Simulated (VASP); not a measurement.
Runs of VASP 6.6.1 on Na. The structure is that of space group Fm-3m (No. 225), or close to it. The cells are those of the table. This isn't the form of Na at room conditions, which is bcc.

```tsv
cell	k mesh	gap on the mesh (eV)	pressure (GPa)
a = 2.083 Å, angles 60.0°, 1 atom	22 × 22 × 22	none	398.7
a = 2.275 Å, angles 60.0°, 1 atom	22 × 22 × 22	none	199.6
a = 2.423 Å, angles 60.0°, 1 atom	22 × 22 × 22	none	119.3
a = 2.275 Å, angles 60.0°, 1 atom	14 × 14 × 14	none	(a)
```

Alike in all rows: task single point; level r2SCAN+rVV10; potentials or basis VASP PAW PBE potentials, release 64 (Na_pv); no spin polarisation; cutoff (eV) 550; smearing gaussian 0.1 eV.

Task: Estimate the missing entries.

Result: (a) 199.8.

Caveats: the cell stands under pressure; the PAW data sets were made with another functional, which shifts forces and pressure a little; atoms lie so close that the PAW spheres overlap strongly, which falsifies energies and pressures (at least some runs).

A gap of «none» marks levels without a gap at the run's occupations.

Run times: 4 timed runs behind this took 38 s to 2.8 min of wall time each, on one MPI rank of Intel Xeon (Emerald Rapids) or Intel Xeon 8481C. Launch command: `mpirun -np 1 vasp_std > vasp.out`. The hosts were shared with other jobs, which can slow a run.
